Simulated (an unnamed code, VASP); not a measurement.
**Two plane-wave programs on KNbO2**

```
K Nb O
1.0
     3.02935    0.00058    0.00030
    -1.51418    2.62219   -0.00027
     0.00180   -0.00073   13.26989
K Nb O
2 2 4
Direct
  0.00001 0.00003 0.25000
  0.99999 0.99998 0.75000
  0.99999 0.99999 0.00000
  0.00000 0.99999 0.50000
  0.66651 0.33312 0.40037
  0.66651 0.33312 0.90037
  0.33350 0.66688 0.09963
  0.33349 0.66687 0.59963
```

Change from the starting cell: cell x2, atoms moved at random (sigma 0.05 Å) and cell strained at random (1.5 %), then relaxed without symmetry.

Alike in both runs: functional PBE; k mesh 12 × 12 × 2; occupations gaussian, width 0.2 eV; no spin polarisation.

The unnamed code relaxed the structure, and its values are those at the end. VASP's run is a single point on that final structure, the one shown.

```csv
,VASP,unnamed code
version,VASP 6.6.1,unnamed code
potentials or method,"VASP PAW PBE potentials, release 64 (K_sv, Nb_sv, O), cutoff 520 eV","scalar-relativistic, plane waves, PAW"
valence electrons in the cell,68,68
```

|  | VASP | unnamed code | unnamed code less VASP |
| --- | --- | --- | --- |
| gap on the k mesh at the Fermi level (eV) | none | none | - |
| pressure (GPa) | 0.2 | 0.0 | -0.14 |
| rms of the force components (eV/Å) | 0.013 | 0.001 | -0.0124 |

A gap of «none» marks a metal or a gap that the smearing closes.

Time and hardware:

- unnamed code: 224 s of wall time on 1 thread of an Intel Xeon 6975P-C (Granite Rapids), started by `dft run input.yaml --threads 1 --pin off --max-ram 2560MiB --backend cpu --events-out ev --progress --plain --runs-dir out`.

Each time is that of a single run on a shared host, so it is rough. The unnamed code's time covers its whole relaxation, of 8 steps. The unnamed code was a development build. These times show the scale of the cost.
